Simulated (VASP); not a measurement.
# TiSi12N16 (a cell with a defect) in VASP: notebook

TiSi12N16 (a cell with a defect) is run at these levels: PBE, HSE06; tasks: single point.

Program: VASP 6.6.1. These are calculated values, not measurements. Logs are shortened: lines on timing, memory, paths and dates and some standing lists are left out, and cuts for length are marked.

**1. The cell of the first run**

The cell holds a defect, 29 atoms: a = 7.663 Å, b = 7.663 Å, c = 5.852 Å, α = 90.00°, β = 90.00°, γ = 120.00°.

**2. Single point, PBE**

Input file INCAR:

```
SYSTEM = TiSi12N16
PREC = Accurate
ENCUT = 520
EDIFF = 1E-6
ISMEAR = -1
SIGMA = 0.01
LREAL = Auto
LASPH = .TRUE.
NELM = 120
ALGO = Normal
ISIF = 2
LWAVE = .FALSE.
LCHARG = .TRUE.
GGA = PE
LELF = .TRUE.
LVHAR = .TRUE.
NBANDS = 90
GGA_COMPAT = .FALSE.
ISYM = -1
```

Input file KPOINTS:

```
explicit points
1
Reciprocal
  0.25000000   0.25000000   0.25000000 1
```

Input file POSCAR:

```
TiSi12N16
1.0
    7.6633883341      0.0000000029      0.0000000000
   -3.8316941696      6.6366889750      0.0000000000
    0.0000000000      0.0000000000      5.8522780000
Si N Ti
12 16 1
Direct
    0.2321389708      0.8224569000      0.3768739329
    0.4021833257      0.2296253149      0.1291755523
    0.8273796520      0.5960856102      0.1274008513
    0.1748218474      0.4076681600      0.3774673867
    0.5906100396      0.7666664849      0.3743788803
    0.7676510537      0.1708015684      0.1275686100
    0.2299889758      0.8259887941      0.8710503822
    0.4068889124      0.2300223684      0.6243101637
    0.8227119743      0.5889283524      0.6211557392
    0.1705429022      0.4010927081      0.8713098755
    0.5958485846      0.7672351187      0.8694885363
    0.7654530176      0.1742744352      0.6218015220
    0.3325491671      0.6650677267      0.3723862159
    0.6649543603      0.3316421936      0.1269915535
    0.9705282085      0.6627147522      0.3775077058
    0.2867098566      0.9652800741      0.1268386746
    0.6748204765      0.7074041436      0.1245742914
    0.3313797814      0.3028802975      0.3806635040
    0.0323652308      0.3229791667      0.1266328137
    0.6913685127      0.0264328651      0.3769273497
    0.3328895948      0.6652928065      0.8716694450
    0.6649495203      0.3315646733      0.6262590460
    0.9652890509      0.6735429607      0.8718627368
    0.3063091825      0.9703050963      0.6216945792
    0.6660286107      0.6935663598      0.6178395006
    0.3225173180      0.2890832251      0.8742405113
    0.0271463895      0.3337437698      0.6213066600
    0.7108302855      0.0315149563      0.8718389594
   -0.0014607079     -0.0019333576     -0.0007949036
```

Potentials or basis: VASP PAW PBE potentials, release 64 (Si, N, Ti_sv).

Launch:

```bash
$ cat potpaw_PBE.64/Si/POTCAR potpaw_PBE.64/N/POTCAR potpaw_PBE.64/Ti_sv/POTCAR > POTCAR
$ mpirun -np 1 vasp_std > vasp.out
```

OUTCAR:

```text
SYSTEM = TiSi12N16
   PREC = Accurate
   ENCUT = 520
   EDIFF = 1E-6
   ISMEAR = -1
   LREAL = Auto
   LASPH = .TRUE.
   NELM = 120
   ISIF = 2
   GGA = PE
   ISYM = -1

 ion  position               nearest neighbor table
   1  0.232  0.822  0.377-  13 1.73  24 1.74  16 1.75  15 1.75   7 2.89   7 2.96   4 2.98   5 2.98
                             3 3.06   8 3.08   2 3.08   9 3.08
   2  0.402  0.230  0.129-  18 1.76  26 1.76  14 1.76  16 1.76  29 2.79   8 2.90   8 2.95   6 3.05
                             3 3.06   4 3.06   1 3.08  10 3.08   7 3.08
   3  0.827  0.596  0.127-  15 1.75  23 1.75  17 1.76  14 1.77  29 2.78   9 2.89   9 2.96   6 3.06
                             2 3.06   1 3.06   7 3.07   5 3.08  11 3.08
   4  0.175  0.408  0.377-  13 1.72  27 1.73  18 1.75  19 1.75  10 2.89  10 2.96   1 2.98   5 2.99
                             2 3.06  12 3.08   6 3.08   8 3.09
   5  0.591  0.767  0.374-  13 1.73  25 1.73  20 1.74  17 1.75  11 2.90  11 2.96   1 2.98   4 2.99
                             6 3.05   3 3.08  12 3.08   9 3.09
   6  0.768  0.171  0.128-  20 1.75  28 1.76  14 1.76  19 1.76  29 2.79  12 2.89  12 2.96   2 3.05
                             5 3.05   3 3.06  10 3.07   4 3.08  11 3.08
   7  0.230  0.826  0.871-  24 1.75  16 1.76  21 1.76  23 1.76  29 2.79   1 2.89   1 2.96   8 3.05
                            11 3.05  10 3.05   3 3.07   2 3.08   9 3.08
   8  0.407  0.230  0.624-  22 1.73  18 1.73  24 1.74  26 1.75   2 2.90   2 2.95  12 2.98   9 2.99
                             7 3.05   1 3.08  10 3.08   4 3.09
   9  0.823  0.589  0.621-  22 1.72  15 1.73  25 1.75  23 1.75   3 2.89   3 2.96  12 2.98   8 2.99
                            11 3.06   1 3.08   7 3.08   5 3.09
  10  0.171  0.401  0.871-  27 1.75  19 1.75  26 1.76  21 1.77  29 2.79   4 2.89   4 2.96   7 3.05
                            11 3.06  12 3.07   6 3.07   8 3.08   2 3.08
  11  0.596  0.767  0.869-  25 1.76  17 1.76  28 1.76  21 1.76  29 2.79   5 2.90   5 2.96   7 3.05
                            10 3.06   9 3.06  12 3.08   3 3.08   6 3.08
  12  0.765  0.174  0.622-  22 1.72  20 1.74  28 1.75  27 1.75   6 2.89   6 2.96   9 2.98   8 2.98
                            10 3.07   5 3.08  11 3.08   4 3.08
  13  0.333  0.665  0.372-   4 1.72   1 1.73   5 1.73
  14  0.665  0.332  0.127-   2 1.76   6 1.76   3 1.77
  15  0.971  0.663  0.378-   9 1.73   3 1.75   1 1.75
  16  0.287  0.965  0.127-   1 1.75   2 1.76   7 1.76
  17  0.675  0.707  0.125-   5 1.75  11 1.76   3 1.76
  18  0.331  0.303  0.381-   8 1.73   4 1.75   2 1.76
[... 8 lines left out ...]
  27  0.027  0.334  0.621-   4 1.73  10 1.75  12 1.75
  28  0.711  0.032  0.872-  12 1.75  11 1.76   6 1.76
  29  0.999  0.998  0.999-   3 2.78  10 2.79  11 2.79   7 2.79   6 2.79   2 2.79

IMPORTANT INFORMATION: All symmetrisations will be switched off!
NOSYMM: (Re-)initialisation of all symmetry stuff for point group C_1.

----------------------------------------------------------------------------------------

                                     Primitive cell

  volume of cell :     297.6441

  direct lattice vectors                    reciprocal lattice vectors
     7.663388334  0.000000003  0.000000000     0.130490581  0.075338772  0.000000000
    -3.831694170  6.636688975  0.000000000    -0.000000000  0.150677545  0.000000000
     0.000000000  0.000000000  5.852278000     0.000000000  0.000000000  0.170873632

  length of vectors
     7.663388334  7.663388334  5.852278000     0.150677545  0.150677545  0.170873632

  position of ions in fractional coordinates (direct lattice)
     0.232138971  0.822456900  0.376873933
     0.402183326  0.229625315  0.129175552
     0.827379652  0.596085610  0.127400851
     0.174821847  0.407668160  0.377467387
     0.590610040  0.766666485  0.374378880
     0.767651054  0.170801568  0.127568610
[... 21 lines left out ...]
     0.710830286  0.031514956  0.871838959
     0.998539292  0.998066642  0.999205096

  ion indices of the primitive-cell ions
   primitive index   ion index
                 1           1
                 2           2
                 3           3
                 4           4
                 5           5
                 6           6
[... 21 lines left out ...]
                28          28
                29          29

----------------------------------------------------------------------------------------

 KPOINTS: explicit points

Read explicit list of k-points.

 Found      1 k-points:

 Following reciprocal coordinates:
            Coordinates               Weight
  0.250000  0.250000  0.250000      1.000000
   k-points           NKPTS =      1   k-points in BZ     NKDIM =      1   number of bands    NBANDS=     90
   number of dos      NEDOS =    301   number of ions     NIONS =     29
   total plane-waves  NPLWV = 172800
   dimension x,y,z NGX =    60 NGY =   60 NGZ =   48
   dimension x,y,z NGXF=   120 NGYF=  120 NGZF=   96
   ions per type =              12  16   1
   NGX,Y,Z   is equivalent  to a cutoff of  13.02, 13.02, 13.64 a.u.
   NGXF,Y,Z  is equivalent  to a cutoff of  26.03, 26.03, 27.27 a.u.
 SYSTEM =  TiSi12N16
   PREC   = accura    normal or accurate (medium, high low for compatibility)
   ISTART =      0    job   : 0-new  1-cont  2-samecut
   ICHARG =      2    charge: 1-file 2-atom 10-const
   ISPIN  =      1    spin polarized calculation?
   LNONCOLLINEAR =      F non collinear calculations
   LSORBIT =      F    spin-orbit coupling
   LASPH  =      T    aspherical Exc in radial PAW
   ENCUT  =  520.0 eV  38.22 Ry    6.18 a.u.  14.25 14.25 10.88*2*pi/ulx,y,z
   NELM   =    120;   NELMIN=  2; NELMDL= -5     # of ELM steps
   EDIFF  = 0.1E-05   stopping-criterion for ELM
   LREAL  =      T    real-space projection
   EDIFFG = 0.1E-04   stopping-criterion for IOM
   NSW    =      0    number of steps for IOM
   IBRION =     -1    ionic relax: 0-MD 1-quasi-New 2-CG
   NFREE  =      0    steps in history (QN), initial steepest desc. (CG)
   ISIF   =      2    stress and relaxation
   ISYM   =     -1    0-nonsym 1-usesym 2-fastsym
   POTIM  = 0.5000    time-step for ionic-motion
   TEBEG  =    0.0;   TEEND  =   0.0 temperature during run
   PSTRESS=    0.0 pullay stress
   NELECT =     140.0000    total number of electrons
   NUPDOWN=      -1.0000    fix difference up-down
   EMIN   =  10.00;   EMAX   =-10.00  energy-range for DOS
   EFERMI =   0.00;   METHOD = LEGACY
   ISMEAR =    -1;   SIGMA  =   0.01  broadening in eV -4-tet -1-fermi 0-gaus
   EFERMI_NEDOS =   21; number of points for ismear=-14 and -15
   IALGO  =     38    algorithm
   IMIX   =      4    mixing-type and parameters
     AMIX     =   0.40;   BMIX     =  1.00
     AMIX_MAG =   1.60;   BMIX_MAG =  1.00
  volume/ion in A,a.u.               =      10.26        69.26
  Fermi-wavevector in a.u.,A,eV,Ry     =   1.273166  2.405935 22.054393  1.620952
  Thomas-Fermi vector in A             =   2.406005
   LORBIT       =      0    0 simple, 1 ext, 2 COOP (PROOUT), +10 PAW based schemes
   GGA     = PE    functional components
   LHFCALC =     F    Hartree Fock is set to
   AEXX    =    0.0000 exact exchange contribution
   IVDW    =     0    specifies the selected vdW correction
   LEPSILON=     F    determine dielectric tensor
   LRPA    =     F    only Hartree local field effects (RPA)
 non-spin polarized calculation
  energy-cutoff  :      520.00
  volume of cell :      297.64
 maximum number of plane-waves:      8005
 NGX is ok and might be reduce to    56
   NGX = 29   NGY = 29   NGZ = 21

 number of electron     139.9999995 magnetization

 Free energy of the ion-electron system (eV)
  ---------------------------------------------------
  ext. energy  EPLUGINS =         0.00000000
  ---------------------------------------------------
  free energy    TOTEN  =      -232.25735945 eV

  energy without entropy =     -232.25735945  energy(sigma->0) =     -232.25735945

 E-fermi :  10.9189     XC(G=0): -11.1166

 val. band max:       10.7011048672   @ k =   0.2500   0.2500   0.2500
 cond. band min:      11.1380378116   @ k =   0.2500   0.2500   0.2500
 fundamental gap:      0.4369329444
 Fermi energy:        10.9188503457

 k-point     1 :       0.2500    0.2500    0.2500
  band No.  band energies     occupation
      1     -45.7131      2.00000
      2     -22.2512      2.00000
      3     -22.1136      2.00000
      4     -22.0281      2.00000
      5     -10.3533      2.00000
      6      -9.8892      2.00000
[... 74 lines left out ...]
     81      13.1463      0.00000
     82      13.1900      0.00000
 [bands above 82 left out]

------------------------ aborting loop because EDIFF is reached ----------------------------------------

  FORCE on cell =-STRESS in cart. coord.  units (eV):
  Direction    XX          YY          ZZ          XY          YZ          ZX
  --------------------------------------------------------------------------------------
  -------------------------------------------------------------------------------------
  Total        0.3936556      0.3837661     14.3706993      0.6403329     -1.9091749     -0.8047937
  in kB        2.1189940      2.0657602     77.3555069      3.4468245    -10.2768273     -4.3320944
  external PRESSURE =      27.1800870 kB  Pullay stress =       0.0000000 kB

 VOLUME and BASIS-vectors are now :
 -----------------------------------------------------------------------------
  energy-cutoff  :      520.00
  volume of cell :      297.64
      direct lattice vectors                 reciprocal lattice vectors
     7.663388334  0.000000003  0.000000000     0.130490581  0.075338772  0.000000000
    -3.831694170  6.636688975  0.000000000    -0.000000000  0.150677545  0.000000000
     0.000000000  0.000000000  5.852278000     0.000000000  0.000000000  0.170873632

 POSITION                                       TOTAL-FORCE (eV/Angst)
 -----------------------------------------------------------------------------------
     -1.37243      5.45839      2.20557         0.002948     -0.005321     -0.003503
      2.20223      1.52395      0.75597        -0.005643     -0.005545     -0.005389
      4.05651      3.95603      0.74559         0.000285     -0.001275     -0.001704
     -0.22233      2.70557      2.20904         0.003461      0.001441     -0.002298
      1.58844      5.08813      2.19097         0.001776      0.002694     -0.005339
      5.22835      1.13356      0.74657         0.004395      0.000759     -0.003034
[... 21 lines left out ...]
      5.32661      0.20915      5.10224         0.004293     -0.005522     -0.001012
      3.82791      6.62386      5.84763         0.003049      0.003660      0.014257
 -----------------------------------------------------------------------------------
    total drift:                                0.003536     -0.000292      0.009125

  FREE ENERGIE OF THE ION-ELECTRON SYSTEM (eV)
  ---------------------------------------------------
  free  energy   TOTEN  =      -232.2573594528 eV

  energy  without entropy=     -232.2573594525  energy(sigma->0) =     -232.25735945
```

Run time: 52 s. Hardware: 1 thread of Intel Xeon 6975P-C (Granite Rapids), shared host; peak memory 0.4 GiB.

What came out:

```
Free energy   : -232.2574 eV
Pressure      : 2.7 GPa
Largest force : 0.015 eV/Å
```

Forces in eV/Å, atoms in the order of the input:
```
Si   0.003 -0.005 -0.004
Si  -0.006 -0.006 -0.005
Si   0.000 -0.001 -0.002
Si   0.003  0.001 -0.002
Si   0.002  0.003 -0.005
Si   0.004  0.001 -0.003
Si  -0.001 -0.002  0.000
Si  -0.004 -0.005  0.003
Si  -0.002 -0.002  0.001
Si  -0.001 -0.014  0.002
Si  -0.012  0.001  0.001
Si   0.002  0.001  0.002
N   -0.001  0.000  0.002
N    0.000  0.001  0.000
N   -0.006  0.007 -0.002
N    0.000  0.004 -0.001
N   -0.001 -0.007  0.001
N   -0.003  0.000  0.001
N   -0.002  0.007  0.001
N   -0.001 -0.005  0.000
N    0.004  0.005  0.000
N   -0.001  0.003 -0.003
N   -0.001 -0.003  0.002
N   -0.001  0.005  0.002
N    0.006  0.005  0.004
N    0.007  0.011 -0.004
N    0.001 -0.001 -0.002
N    0.004 -0.006 -0.001
Ti   0.003  0.004  0.014
```

Stress tensor (GPa, compression positive):
```
 0.21  0.34 -0.43
 0.34  0.21 -1.03
-0.43 -1.03  7.74
```

Levels at points of the mesh, in eV from the Fermi level:
| k point | band 67 | band 68 | band 69 | band 70 | band 71 | band 72 | band 73 | band 74 |
| --- | --- | --- | --- | --- | --- | --- | --- | --- |
| (0.25, 0.25, 0.25) | -4.37 | -4.22 | -0.37 | -0.22 | 0.22 | 1.11 | 1.42 | 1.50 |

(Part 1 of 2 ends here.)
